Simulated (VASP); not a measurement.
InSe, 4 atoms in the cell. The structure is trigonal, space group R3m (No. 160). Conventional cell: a = 4.053 Å, b = 4.053 Å, c = 25.653 Å, α = 90.00°, β = 90.00°, γ = 120.00°. Within 3.5 Å of In (site symmetry 3m) lie 3 Se at 2.67 Å and 1 In at 2.86 Å. In (site symmetry 3m) has 3 Se at 2.67 Å and 1 In at 2.86 Å within 3.5 Å. Within 3.5 Å of Se (site symmetry 3m) lie 3 In at 2.67 Å. Se (site symmetry 3m) has 3 In at 2.67 Å within 3.5 Å. 

```yaml
Program: VASP 6.6.1
Task: single point
Functional: PBE
Potentials_or_basis: VASP PAW PBE potentials, release 64 (In_d, Se)
Cutoff: 520 eV
k_mesh: 8 × 8 × 8
Occupations: fermi-dirac, width 0.05 eV
Spin: non-collinear spin, zero start, spin-orbit coupling
Starting_moments: "[[0.0, 0.0, 0.0], [0.0, 0.0, 0.0], [0.0, 0.0, 0.0], [0.0, 0.0, 0.0]] μB"
Dipole_correction: no
Further_INCAR_settings: ALGO = Normal; EDIFF = 1e-06; NBANDS = 52
```

Potentials or basis: VASP PAW PBE potentials, release 64 (In_d, Se).

Run with:

```console
$ cat potpaw_PBE.64/In_d/POTCAR potpaw_PBE.64/Se/POTCAR > POTCAR
$ mpirun -np 2 vasp_ncl > vasp.out
```

Hardware: 2 MPI ranks on Intel(R) Xeon(R) 6975P-C (Granite Rapids) (shared host).

**Question.** How long does it take, and how much memory?

**Answer.** Wall time 54 min on 2 MPI ranks on Intel(R) Xeon(R) 6975P-C (Granite Rapids) (shared host), peak memory 2.6 GiB a rank. Counts: scf iterations 14, k points 120.
